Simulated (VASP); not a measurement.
Write the native input for VASP 6.6.1 that does the following.

```
Task                   : single point
Functional             : PBEsol
Potentials or basis    : VASP PAW PBE potentials, release 64 (Ga_d, Sb)
Cutoff                 : 520 eV
k mesh                 : 18 × 18 × 18
Occupations            : gaussian, width 0.15 eV
Spin                   : no spin polarisation
Dipole correction      : no
Further INCAR settings : ALGO = Normal; EDIFF = 1e-07; NBANDS = 16
```

The structure of GaSb lies in POSCAR:

```
GaSb
1.0
    0.0000000000      3.2083948021      3.1320044496
    3.2083948021      0.0000000000      3.1320044496
    3.2083948021      3.2083948021      0.0000000000
Ga Sb
1 1
Direct
    0.0000000000      0.0000000000      0.0000000000
    0.7500000000      0.7500000000      0.7500000000
```

This cell differs from its parent crystal: strain +0.050 along x and y, +0.025 along z.

One way to write it, as run:

INCAR

```
SYSTEM = GaSb
ALGO = Normal ; EDIFF = 1E-7
ENCUT = 520 ; GGA = PS
ISIF = 2 ; ISMEAR = 0
LASPH = .True. ; LCHARG = .False.
LREAL = .False. ; LWAVE = .False.
NBANDS = 16 ; NELM = 80
PREC = Accurate ; SIGMA = 0.15
```

KPOINTS

```
k-points
0
Gamma
  18 18 18
  0 0 0
```

Potentials or basis: VASP PAW PBE potentials, release 64 (Ga_d, Sb).

Launch:

```bash
$ cat potpaw_PBE.64/Ga_d/POTCAR potpaw_PBE.64/Sb/POTCAR > POTCAR
$ mpirun -np 1 vasp_std > vasp.out
```

Results of the run:

```yaml
Pressure: -4.7 GPa
Band_gap_on_the_k_mesh: 0.09 eV (least direct gap 0.12 eV)
```

Caveat: the cell differs from its parent crystal (strain +0.050 along x and y, +0.025 along z); the cell stands under tension; semilocal functionals underestimate gaps, and a narrow one can read as zero; the PAW data sets were made with another functional, which shifts forces and pressure a little; spin-orbit coupling is left out, which moves the levels of the heavy elements.

Wall time 8.8 min on 1 thread of AMD EPYC 7R13 Processor (Zen 3), with other jobs on the host, peak memory 0.59 GiB.
